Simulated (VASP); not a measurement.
A run of VASP 6.6.1 is set up as follows.

File INCAR:

```
SYSTEM = ZnSe
ALGO = Normal
EDIFF = 1E-8
ENCUT = 500
GGA = PE
GGA_COMPAT = .False.
IBRION = 8
ISIF = 2
ISMEAR = 0
LASPH = .True.
LCHARG = .False.
LREAL = .False.
LWAVE = .False.
NBANDS = 16
NELM = 120
NSW = 1
PREC = Accurate
SIGMA = 0.01
```

KPOINTS

```
k-points
0
Gamma
  8 8 8
  0 0 0
```

POSCAR

```
ZnSe
1.0
    0.0000000000      2.8664304618      2.8664304618
    2.8664304618      0.0000000000      2.8664304618
    2.8664304618      2.8664304618      0.0000000000
Zn Se
1 1
Direct
    0.0000000000      0.0000000000      0.0000000000
    0.2500000000      0.2500000000      0.2500000000
```

Potentials or basis: VASP PAW PBE potentials, release 64 (Zn, Se).

Command:

```sh
$ cat potpaw_PBE.64/Zn/POTCAR potpaw_PBE.64/Se/POTCAR > POTCAR
$ mpirun -np 1 vasp_std > vasp.out
```

(1) What does it give for the highest phonon frequency at Γ, LO-TO splitting left out?

Answers

(1) 197 cm⁻¹.

The PBE phonon run behind this took 5.8 min of wall time on one MPI rank of Intel Xeon (Emerald Rapids). The host was shared with other jobs.
